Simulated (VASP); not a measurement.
# Ni (P6_3/mmc) in VASP: a series of runs

Ni is run at these levels: PBE; tasks: relaxation of shape and atoms at fixed volume.

Program: VASP 6.6.1. These are calculated values, not measurements. Logs are shortened: lines on timing, memory, paths and dates and some standing lists are left out, and cuts for length are marked.

## 1. The cell of the first run

It takes space group P6_3/mmc (No. 194, hexagonal). Conventional cell: a = 2.480 Å, b = 2.480 Å, c = 4.084 Å, α = 90.00°, β = 90.00°, γ = 120.00°. Within 3.3 Å of Ni (site symmetry -6m2) lie 12 Ni at 2.48 to 2.49 Å.

This isn't the form of Ni at room conditions, which is fcc.

## 2. Relaxation of shape and atoms at fixed volume, PBE, non-collinear spin, typed start, spin-orbit coupling (10.88 Å³/atom)

File INCAR:

```
SYSTEM = Ni
  PREC = Accurate
  ENCUT = 600
  EDIFF = 1E-7
  ISMEAR = 0
  SIGMA = 0.05
  LREAL = .FALSE.
  LASPH = .TRUE.
  NELM = 150
  ALGO = Normal
  ISIF = 4
  LWAVE = .FALSE.
  LCHARG = .FALSE.
  MAGMOM = 0 0 0.72 0 0 0.72
  LORBIT = 11
  LSORBIT = .TRUE.
  GGA_COMPAT = .FALSE.
  LORBMOM = .TRUE.
  LMAXMIX = 4
  GGA = PE
  IBRION = 2
  NSW = 60
  EDIFFG = -0.01
  KPAR = 4
```

File KPOINTS:

```
regular mesh
0
G
  20 20 10
  0 0 0
```

File POSCAR:

```
Ni
1.0
    2.4803882376      0.0000000000      0.0000000000
   -1.2401941188      2.1480792250      0.0000000000
    0.0000000000      0.0000000000      4.0839147606
Ni
2
Direct
    0.3333333333      0.6666666667      0.7500000000
    0.6666666667      0.3333333333      0.2500000000
```

Potentials or basis: VASP PAW PBE potentials, release 64 (Ni).

Launch:

```
cat potpaw_PBE.64/Ni/POTCAR > POTCAR
mpirun -np 4 vasp_ncl > vasp.out
```

OUTCAR:

```text
SYSTEM = Ni
   PREC = Accurate
   ENCUT = 600
   EDIFF = 1E-7
   ISMEAR = 0
   LREAL = .FALSE.
   LASPH = .TRUE.
   NELM = 150
   ISIF = 4
   LORBIT = 11
   LSORBIT = .TRUE.
   GGA = PE
   IBRION = 2
   NSW = 60
   EDIFFG = -0.01

 ion  position               nearest neighbor table
   1  0.333  0.667  0.750-   2 2.49   2 2.49   2 2.49   2 2.49   2 2.49   2 2.49
   2  0.667  0.333  0.250-   1 2.49   1 2.49   1 2.49   1 2.49   1 2.49   1 2.49

  LATTYP: Found a hexagonal cell.
 ALAT       =     2.4803882376
 C/A-ratio  =     1.6464820703

  Lattice vectors:

 A1 = (   2.4803882376,   0.0000000000,   0.0000000000)
 A2 = (  -1.2401941188,   2.1480792250,   0.0000000000)
 A3 = (   0.0000000000,   0.0000000000,   4.0839147606)

Analysis of symmetry for initial positions (statically):
=====================================================================
 Subroutine PRICEL returns:
 Original cell was already a primitive cell.

 Routine SETGRP: Setting up the symmetry group for a
 hexagonal supercell.

 Subroutine GETGRP returns: Found 24 space group operations
 (whereof 12 operations were pure point group operations)
 out of a pool of 24 trial point group operations.

The static configuration has the point symmetry D_3d.
 The point group associated with its full space group is D_6h.

Analysis of symmetry for dynamics (positions and initial velocities):
=====================================================================
 Subroutine PRICEL returns:
 Original cell was already a primitive cell.

 Routine SETGRP: Setting up the symmetry group for a
 hexagonal supercell.

 Subroutine GETGRP returns: Found 24 space group operations
 (whereof 12 operations were pure point group operations)
 out of a pool of 24 trial point group operations.

The dynamic configuration has the point symmetry D_3d.
 The point group associated with its full space group is D_6h.

Analysis of structural, dynamic, and magnetic symmetry:
=====================================================================
 Subroutine PRICEL returns:
 Original cell was already a primitive cell.

 Routine SETGRP: Setting up the symmetry group for a
 hexagonal supercell.

 Subroutine GETGRP returns: Found 12 space group operations
 (whereof  6 operations were pure point group operations)
 out of a pool of 24 trial point group operations.

The overall configuration has the point symmetry S_6 .
 The point group associated with its full space group is C_6h.
[... 974 lines left out ...]
      1.24019      0.71603      1.02098        -0.000000     -0.000000      0.000000
 -----------------------------------------------------------------------------------
    total drift:                                0.000000     -0.000000      0.000000

  FREE ENERGIE OF THE ION-ELECTRON SYSTEM (eV)
  ---------------------------------------------------
  free  energy   TOTEN  =       -10.9091161673 eV

  energy  without entropy=      -10.9033560445  energy(sigma->0) =      -10.90623611

 reached required accuracy - stopping structural energy minimisation

 orbital moment (x)

 # of ion     p       d       tot
 ----------------------------------------
  1         0.000  -0.000  -0.000
  2         0.000   0.000   0.000
 ----------------------------------------
            0.000  -0.000  -0.000

 orbital moment (y)

 # of ion     p       d       tot
 ----------------------------------------
  1         0.000  -0.000  -0.000
  2        -0.000  -0.000  -0.000
 ----------------------------------------
           -0.000  -0.000  -0.000

 orbital moment (z)

 # of ion     p       d       tot
 ----------------------------------------
  1         0.000   0.049   0.049
  2         0.000   0.049   0.049
 ----------------------------------------
            0.001   0.098   0.099

 Spin-Orbit-Coupling matrix elements

 Ion:    1  E_soc:     -0.0189020
 l=   1
     0.0000000    -0.0004065    -0.0004110
    -0.0004065     0.0000000    -0.0004065
    -0.0004110    -0.0004065     0.0000000
 l=   2
     0.0000000    -0.0005606     0.0000000    -0.0005606    -0.0022377
    -0.0005606     0.0000000    -0.0015656    -0.0006159    -0.0005606
     0.0000000    -0.0015656     0.0000000    -0.0015656     0.0000000
    -0.0005606    -0.0006159    -0.0015656     0.0000000    -0.0005606
    -0.0022377    -0.0005606     0.0000000    -0.0005606     0.0000000
 l=   3
     0.0000000     0.0000000     0.0000000     0.0000000     0.0000000     0.0000000     0.0000000
     0.0000000     0.0000000     0.0000000     0.0000000     0.0000000     0.0000000     0.0000000
     0.0000000     0.0000000     0.0000000     0.0000000     0.0000000     0.0000000     0.0000000
     0.0000000     0.0000000     0.0000000     0.0000000     0.0000000     0.0000000     0.0000000
     0.0000000     0.0000000     0.0000000     0.0000000     0.0000000     0.0000000     0.0000000
     0.0000000     0.0000000     0.0000000     0.0000000     0.0000000     0.0000000     0.0000000
     0.0000000     0.0000000     0.0000000     0.0000000     0.0000000     0.0000000     0.0000000

 Ion:    2  E_soc:     -0.0189020
 l=   1
     0.0000000    -0.0004065    -0.0004110
    -0.0004065     0.0000000    -0.0004065
    -0.0004110    -0.0004065     0.0000000
 l=   2
     0.0000000    -0.0005606     0.0000000    -0.0005606    -0.0022377
    -0.0005606     0.0000000    -0.0015656    -0.0006159    -0.0005606
     0.0000000    -0.0015656     0.0000000    -0.0015656     0.0000000
    -0.0005606    -0.0006159    -0.0015656     0.0000000    -0.0005606
    -0.0022377    -0.0005606     0.0000000    -0.0005606     0.0000000
 l=   3
     0.0000000     0.0000000     0.0000000     0.0000000     0.0000000     0.0000000     0.0000000
     0.0000000     0.0000000     0.0000000     0.0000000     0.0000000     0.0000000     0.0000000
     0.0000000     0.0000000     0.0000000     0.0000000     0.0000000     0.0000000     0.0000000
     0.0000000     0.0000000     0.0000000     0.0000000     0.0000000     0.0000000     0.0000000
     0.0000000     0.0000000     0.0000000     0.0000000     0.0000000     0.0000000     0.0000000
     0.0000000     0.0000000     0.0000000     0.0000000     0.0000000     0.0000000     0.0000000
     0.0000000     0.0000000     0.0000000     0.0000000     0.0000000     0.0000000     0.0000000

 total charge

# of ion       s       p       d       tot
------------------------------------------
    1        0.497   0.497   8.317   9.311
    2        0.497   0.497   8.317   9.311
--------------------------------------------------
tot          0.993   0.994  16.634  18.621

 magnetization (x)

# of ion       s       p       d       tot
------------------------------------------
    1        0.000   0.000   0.000   0.000
    2       -0.000   0.000   0.000  -0.000
--------------------------------------------------
tot          0.000   0.000   0.000   0.000

 magnetization (y)

# of ion       s       p       d       tot
------------------------------------------
    1        0.000   0.000  -0.000  -0.000
    2       -0.000   0.000   0.000   0.000
--------------------------------------------------
tot          0.000   0.000   0.000   0.000

 magnetization (z)

# of ion       s       p       d       tot
------------------------------------------
    1       -0.005  -0.025   0.668   0.639
    2       -0.005  -0.025   0.668   0.639
--------------------------------------------------
tot         -0.010  -0.049   1.336   1.277
```

OSZICAR:

```text
N       E                     dE             d eps       ncg     rms          rms(c)
DAV:   1     0.135442302535E+03    0.13544E+03   -0.99283E+03 24720   0.216E+03
DAV:   2    -0.404503181434E+01   -0.13949E+03   -0.13272E+03 24480   0.359E+02
DAV:   3    -0.128282011963E+02   -0.87832E+01   -0.84660E+01 26910   0.118E+02
[... 25 lines left out ...]
DAV:  29    -0.109091164350E+02    0.44999E-07   -0.55853E-06 26124   0.276E-02    0.987E-04
DAV:  30    -0.109091166036E+02   -0.16867E-06   -0.42055E-06 25182   0.239E-02    0.931E-04
DAV:  31    -0.109091161531E+02    0.45057E-06   -0.23779E-06 25068   0.181E-02    0.600E-04
DAV:  32    -0.109091160167E+02    0.13635E-06   -0.56759E-07 25572   0.978E-03    0.441E-04
DAV:  33    -0.109091161232E+02   -0.10649E-06   -0.19283E-07 24306   0.571E-03    0.347E-04
DAV:  34    -0.109091161673E+02   -0.44063E-07   -0.11459E-07 21544   0.416E-03
   1 F= -.10909116E+02 E0= -.10906236E+02  d E =-.109091E+02  mag=    -0.0000    -0.0000     1.2540
```

CONTCAR:

```text
Ni
   1.00000000000000
     2.4803882376000002    0.0000000000000000    0.0000000000000000
    -1.2401941188000001    2.1480792250000000    0.0000000000000000
     0.0000000000000000    0.0000000000000000    4.0839147605999999
  Ni
     2
Direct
     0.3333333332999970    0.6666666667000030    0.7500000000000000
     0.6666666667000030    0.3333333332999970    0.2500000000000000

  0.00000000E+00  0.00000000E+00  0.00000000E+00
  0.00000000E+00  0.00000000E+00  0.00000000E+00
```

Wall time 3.6 min (4 MPI ranks of AMD EPYC 9R45 (Zen 5), shared host); peak memory 0.53 GiB.

Results:

```
Free energy                                           : -10.9091 eV
Pressure after relaxing                               : 0.6 GPa
Net moment                                            : 1.25 μB per cell
Valence electrons inside the program's atomic spheres : Ni 9.31
```

Final structure:
```
Ni
1.0
     2.48039    0.00000    0.00000
    -1.24019    2.14808    0.00000
     0.00000    0.00000    4.08391
Ni
2
Cartesian
  0.0000 1.4321 3.0629
  1.2402 0.7160 1.0210
```

Moments on the atoms (μB; x, y, z):
```
Ni  0.00 0.00 0.64
Ni  0.00 0.00 0.64
```

## 3. Relaxation of shape and atoms at fixed volume, PBE, non-collinear spin, typed start, spin-orbit coupling

This run uses another cell than the first one, of 10.92 Å³/atom.

File INCAR:

```
SYSTEM = Ni
PREC = Accurate ; ENCUT = 600
EDIFF = 1E-7 ; ISMEAR = 0
SIGMA = 0.05 ; LREAL = .False.
LASPH = .True. ; NELM = 150
ALGO = Fast ; ISIF = 4
LWAVE = .False. ; LCHARG = .False.
LNONCOLLINEAR = .True. ; MAGMOM = 0 0 0.8 0 0 0.8
LORBIT = 11 ; LSORBIT = .True.
GGA_COMPAT = .False. ; LORBMOM = .True.
LMAXMIX = 4 ; GGA = PE
IBRION = 2 ; NSW = 60
EDIFFG = -0.02 ; KPAR = 4
```

File KPOINTS:

```
regular mesh
0
Gamma
  20 20 10
  0 0 0
```

File POSCAR:

```
Ni
1.0
    2.4863343808      0.0000000000      0.0000000000
   -1.2431671904      2.1532287360      0.0000000000
    0.0000000000      0.0000000000      4.0807274189
Ni
2
Direct
    0.3333333333      0.6666666667      0.7500000000
    0.6666666667      0.3333333333      0.2500000000
```

Potentials or basis: VASP PAW PBE potentials, release 64 (Ni).

Launch:

```
cat potpaw_PBE.64/Ni/POTCAR > POTCAR
mpirun -np 4 vasp_ncl > vasp.out
```

Run time: 6.7 min. Hardware: 4 MPI ranks of AMD EPYC 9R45 (Zen 5), shared host; peak memory 0.53 GiB.

It converged, with:

| Quantity | Value |
| --- | --- |
| Free energy | -10.9093 eV |
| Energy gained by relaxing | 0.0 meV/atom |
| Ionic steps | 2 |
| Pressure after relaxing | -0.2 GPa |
| Net moment | 1.26 μB per cell |
| Valence electrons inside the program's atomic spheres | Ni 9.30 |

Stress tensor (GPa, compression positive):
```
-0.27  0.00  0.00
 0.00 -0.27  0.00
 0.00  0.00 -0.07
```

Final structure:
```
Ni
1.0
     2.48451    0.00000    0.00000
    -1.24226    2.15165    0.00000
     0.00000    0.00000    4.08671
Ni
2
Direct
  0.33333 0.66667 0.75000
  0.66667 0.33333 0.25000
```

Moments on the atoms (μB; x, y, z):
```
Ni  0.00 0.00 0.64
Ni  0.00 0.00 0.64
```
